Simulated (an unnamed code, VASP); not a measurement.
**LaH: VASP beside the unnamed code**

```
CELL_PARAMETERS angstrom
-2.55053 -0.00002 -2.49757
-2.75617 -5.36185 2.70316
-2.65781 5.26354 2.60490
ATOMIC_POSITIONS crystal
La 0.49102 0.50307 0.01232
La 0.00898 0.00820 0.99155
La 0.02089 0.50092 0.50446
La 0.50685 0.99044 0.49704
H 0.98254 0.74101 0.24518
H 0.51283 0.26369 0.25509
H 0.49311 0.74108 0.73388
H 0.98380 0.25159 0.76047
```

Change from the starting cell: cell x4, atoms moved at random (sigma 0.05 Å) and cell strained at random (1.5 %), then relaxed without symmetry.

Alike in both runs: task relaxation of cell and atoms; functional PBE; k mesh 6 × 4 × 4; occupations gaussian, width 0.2 eV; no spin polarisation.

```csv
,VASP,unnamed code
version,VASP 6.6.1,unnamed code
potentials or method,"VASP PAW PBE potentials, release 64 (La, H)","scalar-relativistic, plane waves, PAW"
plane-wave cutoff (eV),600,420
valence electrons in the cell,48,48
```

```tsv
	VASP	unnamed code	unnamed code less VASP
gap on the k mesh at the Fermi level, each at its own relaxed structure (eV)	none	none	-
relaxed volume (Å³/atom)	18.23	18.24	+0.008
relaxed length of the cell vector where the two differ most in proportion (Å)	6.448	6.441	-0.0067
```

A gap of «none» marks a metal or a gap that the smearing closes.

Neither program's run includes spin-orbit coupling.

How long it took:

|  | VASP | unnamed code |
| --- | --- | --- |
| wall time | not given | 145 s |
| run on | 1 core | 1 thread |
| processor | Intel Xeon 8259CL | Arm Neoverse V1 |
| launch command | `mpirun -np 1 vasp_std > vasp.out` | `dft run input.yaml --threads 1 --pin off --max-ram 2560MiB --backend cpu --events-out ev --progress --plain --runs-dir out` |

Each run was timed once on a host shared with other jobs, which can slow it. The unnamed code's time covers its whole relaxation, of 4 steps. The unnamed code was a development build. These times show the scale of the cost.
